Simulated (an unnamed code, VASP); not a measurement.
## Two plane-wave programs on Zr2Ti

Contents of INCAR:

```
PREC = Accurate
ENCUT = 520
EDIFF = 1E-7
ISMEAR = 0
SIGMA = 0.1
LREAL = False
LASPH = True
NELM = 100
ALGO = Normal
ISIF = 2
LWAVE = False
LCHARG = True
GGA = PE
LELF = True
LVHAR = True
NBANDS = 45
```

Contents of KPOINTS:

```
regular mesh
0
Gamma
  6 6 2
```

Contents of POSCAR:

```
Zr2Ti
1.0
    2.9710203918      0.0000000000      0.0000000000
   -1.4855101959      2.5729791344      0.0000000000
    0.0000000000      0.0000000000     11.5560509993
Zr Ti
4 2
Direct
    0.3333333333      0.6666666667      0.6275000000
    0.6666666667      0.3333333333      0.1275000000
    0.3333333333      0.6666666667      0.8725000000
    0.6666666667      0.3333333333      0.3725000000
    0.3333333333      0.6666666667      0.2500000000
    0.6666666667      0.3333333333      0.7500000000
```

Input for the unnamed code:

```yaml
crystal:
  lattice:
    - [2.9710203918, 0.0, 0.0]
    - [-1.4855101959, 2.5729791344, 0.0]
    - [0.0, 0.0, 11.5560509993]
  atoms:
    - { symbol: Zr, position: [0.3333333333, 0.6666666667, 0.6275] }
    - { symbol: Zr, position: [0.6666666667, 0.3333333333, 0.1275] }
    - { symbol: Zr, position: [0.3333333333, 0.6666666667, 0.8725] }
    - { symbol: Zr, position: [0.6666666667, 0.3333333333, 0.3725] }
    - { symbol: Ti, position: [0.3333333333, 0.6666666667, 0.25] }
    - { symbol: Ti, position: [0.6666666667, 0.3333333333, 0.75] }
basis:
  ecutwfc: 420
kpoints:
  mp_grid: { grid: [6, 6, 2] }
hamiltonian:
  xc: pbe
scf:
  occupations: { method: gaussian, width: 0.1 }
  lower_state_search: "off"
output:
  forces: true
  stress: true
  eigenvalues: true
```

Alike in both runs: task single point; functional PBE; k mesh 6 × 6 × 2; occupations gaussian, width 0.1 eV; no spin polarisation.

|  | VASP | unnamed code |
| --- | --- | --- |
| version | VASP 6.6.1 | unnamed code |
| potentials or method | VASP PAW PBE potentials, release 64 (Zr_sv, Ti_sv) | scalar-relativistic, plane waves, PAW |
| plane-wave cutoff (eV) | 520 | 420 |
| valence electrons in the cell | 72 | 72 |

|  | VASP | unnamed code | unnamed code less VASP |
| --- | --- | --- | --- |
| gap on the k mesh at the Fermi level (eV) | none | none | - |
| rms of the force components (eV/Å) | 4.569 | 4.423 | -0.1461 |

Atom by atom the forces differ by 0.146 eV/Å (rms over components). A gap of «none» marks a metal or a gap that the smearing closes.

The k mesh is coarse, so the values compare programs but aren't converged.

Time and hardware:

- unnamed code: 3.8 s of wall time on 1 thread of an Arm Neoverse V1, started by `dft run input.yaml --threads 1 --pin off --max-ram 2560MiB --backend cpu --events-out ev --progress --plain --runs-dir out`.

Each run was timed once on a shared host, so it is rough. A time includes anything else that the run computed. The unnamed code was a development build.
